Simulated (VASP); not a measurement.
# YbBe5 (F-43m) in VASP: further runs, part 2 of 2

VASP 6.6.1. Earlier steps stand in the parts before.

**3. Relaxation of cell and atoms, PBE**

This run uses another cell than the first one, of 10.88 Å³/atom, 0.941 times its volume.

Input file INCAR:

```
  ALGO = Normal
  EDIFF = 1E-6
  EDIFFG = -0.04
  ENCUT = 600
  GGA = PE
  IBRION = 2
  ISIF = 3
  ISMEAR = 0
  LASPH = True
  LCHARG = False
  LREAL = False
  LWAVE = False
  NELM = 80
  NSW = 90
  PREC = Accurate
  SIGMA = 0.1
```

Input file KPOINTS:

```
k-points
0
Gamma
  6 6 6
```

Input file POSCAR:

```
YbBe5
1.0
    0.0000000000      3.1959865900      3.1959865900
    3.1959865900      0.0000000000      3.1959865900
    3.1959865900      3.1959865900      0.0000000000
Yb Be
1 5
Direct
    0.0000000000      0.0000000000      0.0000000000
    0.2500000000      0.2500000000      0.2500000000
    0.1295901500      0.6234699500      0.6234699500
    0.6234699500      0.6234699500      0.6234699500
    0.6234699500      0.6234699500      0.1295901500
    0.6234699500      0.1295901500      0.6234699500
```

Potentials or basis: VASP PAW PBE potentials, release 64 (Yb, Be).

Run with:

```
$ cat potpaw_PBE.64/Yb/POTCAR potpaw_PBE.64/Be/POTCAR > POTCAR
$ mpirun -np 1 vasp_std > vasp.out
```

Wall time 6.4 min (1 thread of Intel Xeon Platinum 8259CL at 2.50GHz (Skylake/Cascade Lake), shared host); peak memory 0.23 GiB.

It converged, with:

```yaml
Free_energy: -20.7400 eV
Relaxed_volume: 11.57 Å³/atom
Relaxed_cell: a = 4.614 Å, b = 4.614 Å, c = 4.614 Å, α = 60.00°, β = 60.00°, γ = 60.00°
Space_group_after_relaxing_to_0.05_Å: F-43m (No. 216)
Energy_gained_by_relaxing: 12.3 meV/atom
Ionic_steps: 4
Pressure_after_relaxing: -0.2 GPa
Largest_force_after_relaxing: 0.031 eV/Å
Band_gap_on_the_k_mesh: zero (band 17 reaches 5.03 eV, above the bottom of band 18 at 4.08 eV)
```

Forces on the atoms (eV/Å):
```
Yb   0.000  0.000  0.000
Be   0.000  0.000  0.000
Be   0.018 -0.018 -0.018
Be   0.018  0.018  0.018
Be  -0.018 -0.018  0.018
Be  -0.018  0.018 -0.018
```

Step by step:
```csv
step,energy change (eV),largest force (eV/Å),pressure (GPa),volume (Å³)
1,0.0000,0.0104,5.97,65.29
2,-0.0732,0.0297,0.63,69.19
3,-0.0727,0.0333,-1.37,69.97
4,-0.0735,0.0309,-0.16,69.44
```

Final structure:
```xyz
6
Lattice="0.0000 3.2623 3.2623 3.2623 0.0000 3.2623 3.2623 3.2623 0.0000" Properties=species:S:1:pos:R:3 pbc="T T T"
Yb    0.0000    0.0000    0.0000
Be    1.6311    1.6311    1.6311
Be    4.0682    2.4564    2.4564
Be    4.0682    4.0682    4.0682
Be    2.4564    2.4564    4.0682
Be    2.4564    4.0682    2.4564
```

Levels at points of the mesh, in eV from the Fermi level:
```csv
k point,band 15,band 16,band 17,band 18,band 19,band 20
"(0.00, 0.00, 0.00)",-0.47,-0.47,-0.47,-0.47,1.65,1.65
"(0.50, 0.00, 0.00)",-0.47,-0.41,0.05,0.05,1.08,1.83
"(0.50, 0.50, 0.00)",-0.50,-0.42,-0.42,1.65,2.60,2.60
```

Caveat: spin-orbit coupling is left out, which moves the levels of the heavy elements; without U or exact exchange the f levels are misplaced, which can close gaps and shift moments and volumes. Spin polarisation is off, so any magnetic state and its effect on volume and gap are missing.

**4. Single point, PBE**

Input file INCAR:

```
SYSTEM = YbBe5
PREC = Accurate ; ENCUT = 520
EDIFF = 1E-7 ; ISMEAR = 0
SIGMA = 0.1 ; LREAL = .False.
LASPH = .True. ; NELM = 60
ALGO = Normal ; ISIF = 2
LWAVE = .False. ; LCHARG = .False.
GGA = PE ; NBANDS = 26
```

Input file KPOINTS:

```
regular mesh
0
Gamma
  10 10 10
  0 0 0
```

Input file POSCAR:

```
YbBe5
1.0
    0.0000000000      3.2630557526      3.2630557526
    3.2630557526      0.0000000000      3.2630557526
    3.2630557526      3.2630557526      0.0000000000
Yb Be
1 5
Direct
    0.0000000000      0.0000000000      0.0000000000
    0.7500000000      0.7500000000      0.7500000000
    0.3760750543      0.3760750543      0.8717748371
    0.3760750543      0.8717748371      0.3760750543
    0.3760750543      0.3760750543      0.3760750543
    0.8717748371      0.3760750543      0.3760750543
```

Potentials or basis: VASP PAW PBE potentials, release 64 (Yb, Be).

Run with:

```
$ cat potpaw_PBE.64/Yb/POTCAR potpaw_PBE.64/Be/POTCAR > POTCAR
$ mpirun -np 1 vasp_std > vasp.out
```

OUTCAR:

```text
SYSTEM = YbBe5
   PREC = Accurate
   ENCUT = 520
   EDIFF = 1E-7
   ISMEAR = 0
   LREAL = .False.
   LASPH = .True.
   NELM = 60
   ISIF = 2
   GGA = PE

 ion  position               nearest neighbor table
   1  0.000  0.000  0.000-   4 2.71   6 2.71   3 2.71   6 2.71   3 2.71   4 2.71   5 2.71   5 2.71
                             5 2.71   3 2.71   4 2.71   6 2.71   2 2.83   2 2.83   2 2.83   2 2.83
   2  0.750  0.750  0.750-   1 2.83   1 2.83   1 2.83   1 2.83
   3  0.376  0.376  0.872-   4 2.29   5 2.29   6 2.29   5 2.33   4 2.33   6 2.33   1 2.71   1 2.71
                             1 2.71
   4  0.376  0.872  0.376-   3 2.29   5 2.29   6 2.29   3 2.33   5 2.33   6 2.33   1 2.71   1 2.71
                             1 2.71
   5  0.376  0.376  0.376-   3 2.29   4 2.29   6 2.29   3 2.33   4 2.33   6 2.33   1 2.71   1 2.71
                             1 2.71
   6  0.872  0.376  0.376-   3 2.29   4 2.29   5 2.29   5 2.33   3 2.33   4 2.33   1 2.71   1 2.71
                             1 2.71

  LATTYP: Found a face centered cubic cell.
 ALAT       =     6.5261115052

  Lattice vectors:

 A1 = (   0.0000000000,   3.2630557526,   3.2630557526)
 A2 = (   3.2630557526,   0.0000000000,   3.2630557526)
 A3 = (   3.2630557526,   3.2630557526,   0.0000000000)

Analysis of symmetry for initial positions (statically):
=====================================================================
 Subroutine PRICEL returns:
 Original cell was already a primitive cell.

 Routine SETGRP: Setting up the symmetry group for a
 face centered cubic supercell.

 Subroutine GETGRP returns: Found 24 space group operations
 (whereof 24 operations were pure point group operations)
 out of a pool of 48 trial point group operations.

The static configuration has the point symmetry T_d .

Analysis of symmetry for dynamics (positions and initial velocities):
=====================================================================
 Subroutine PRICEL returns:
 Original cell was already a primitive cell.

[... 138 lines left out ...]
  Thomas-Fermi vector in A             =   2.421887
   LORBIT       =      0    0 simple, 1 ext, 2 COOP (PROOUT), +10 PAW based schemes
   GGA     = PE    functional components
   LHFCALC =     F    Hartree Fock is set to
   AEXX    =    0.0000 exact exchange contribution
   IVDW    =     0    specifies the selected vdW correction
   LEPSILON=     F    determine dielectric tensor
   LRPA    =     F    only Hartree local field effects (RPA)
 non-spin polarized calculation
 Gauss-broadening in eV      SIGMA  =   0.10
  energy-cutoff  :      520.00
  volume of cell :       69.49
 maximum number of plane-waves:      1893
 NGX is ok and might be reduce to    36

 number of electron      33.9999988 magnetization

 Free energy of the ion-electron system (eV)
  ---------------------------------------------------
  ext. energy  EPLUGINS =         0.00000000
  ---------------------------------------------------
  free energy    TOTEN  =       -20.72841075 eV

  energy without entropy =      -20.70740365  energy(sigma->0) =      -20.71790720

 E-fermi :   4.5547     XC(G=0): -10.6183

 val. band max:        4.5434371342   @ k =   0.3000   0.2000   0.1000
 cond. band min:       4.5577927437   @ k =   0.5000   0.2000   0.0000
 fundamental gap:      0.0143556095
 Fermi energy:         4.5547220295

 k-point     1 :       0.0000    0.0000    0.0000
  band No.  band energies     occupation
      1     -46.5631      2.00000
      2     -18.9064      2.00000
      3     -18.9064      2.00000
      4     -18.9064      2.00000
      5      -4.4178      2.00000
      6       1.4518      2.00000
[... 685 lines left out ...]
     25      10.7246      0.00000
     26      11.4996      0.00000

 [... further k-points ...]

------------------------ aborting loop because EDIFF is reached ----------------------------------------

  FORCE on cell =-STRESS in cart. coord.  units (eV):
  Direction    XX          YY          ZZ          XY          YZ          ZX
  --------------------------------------------------------------------------------------
  -------------------------------------------------------------------------------------
  Total        0.0626667      0.0626667      0.0626667     -0.0000000     -0.0000000      0.0000000
  in kB        1.4449214      1.4449214      1.4449214     -0.0000000     -0.0000000      0.0000000
  external PRESSURE =       1.4449214 kB  Pullay stress =       0.0000000 kB

 VOLUME and BASIS-vectors are now :
 -----------------------------------------------------------------------------
  energy-cutoff  :      520.00
  volume of cell :       69.49
      direct lattice vectors                 reciprocal lattice vectors
     0.000000000  3.263055753  3.263055753    -0.153230603  0.153230603  0.153230603
     3.263055753  0.000000000  3.263055753     0.153230603 -0.153230603  0.153230603
     3.263055753  3.263055753  0.000000000     0.153230603  0.153230603 -0.153230603

 POSITION                                       TOTAL-FORCE (eV/Angst)
 -----------------------------------------------------------------------------------
      0.00000      0.00000      0.00000         0.000000     -0.000000     -0.000000
      4.89458      4.89458      4.89458         0.000000     -0.000000     -0.000000
      4.07180      4.07180      2.45431        -0.000628     -0.000628      0.000628
      4.07180      2.45431      4.07180        -0.000628      0.000628     -0.000628
      2.45431      2.45431      2.45431         0.000628      0.000628      0.000628
      2.45431      4.07180      4.07180         0.000628     -0.000628     -0.000628
 -----------------------------------------------------------------------------------
    total drift:                                0.000000      0.000000     -0.000000

  FREE ENERGIE OF THE ION-ELECTRON SYSTEM (eV)
  ---------------------------------------------------
  free  energy   TOTEN  =       -20.7284107451 eV

  energy  without entropy=      -20.7074036525  energy(sigma->0) =      -20.71790720
```

stdout:

```text
POSCAR found type information on POSCAR YbBe
 POSCAR found :  2 types and       6 ions
 scaLAPACK will be used
 LDA part: xc-table for (Slater+PW92), standard interpolation
 POSCAR, INCAR and KPOINTS ok, starting setup
 FFT: planning ... GRIDC
 FFT: planning ... GRID_SOFT
 FFT: planning ... GRID
 WAVECAR not read
 entering main loop
```

Wall time 5.2 min (1 thread of Intel Xeon Platinum 8259CL at 2.50GHz (Skylake/Cascade Lake), shared host); peak memory 0.26 GiB.

What came out:

```
Free energy            : -20.7284 eV
Pressure               : 0.1 GPa
Band gap on the k mesh : zero (band 17 reaches 4.87 eV, above the bottom of band 18 at 4.08 eV)
```

Caveat: spin-orbit coupling is left out, which moves the levels of the heavy elements; without U or exact exchange the f levels are misplaced, which can close gaps and shift moments and volumes. Spin polarisation is off, so any magnetic state and its effect on volume and gap are missing.

**5. Overview**

```tsv
task	spin	cell	k mesh	cutoff (eV)	gap on the mesh (eV)	pressure (GPa)	largest force (eV/Å)
single point	collinear, ferromagnetic start	a = 4.613 Å, angles 60.0°, 6 atoms	4 × 4 × 4	520	none	0.1	0.18
relaxation of cell and atoms	off	relaxed from a = 4.520 Å, angles 60.0°, 6 atoms	6 × 6 × 6	600	none	-0.2	0.03
single point	off	a = 4.615 Å, angles 60.0°, 6 atoms	10 × 10 × 10	520	none	0.1	-
```

Some of these runs hold the atoms at other places in the same cell, which the table doesn't show; runs alike in all that it shows share one row.

Alike in all rows: level PBE; potentials or basis VASP PAW PBE potentials, release 64 (Yb, Be); smearing gaussian 0.1 eV.

Caveats: some runs use coarse meshes; spin-orbit coupling is left out, which moves the levels of the heavy elements; without U or exact exchange the f levels are misplaced, which can close gaps and shift moments and volumes.

Total energies depend on the potentials used, so only differences within one code and one set of settings carry meaning.
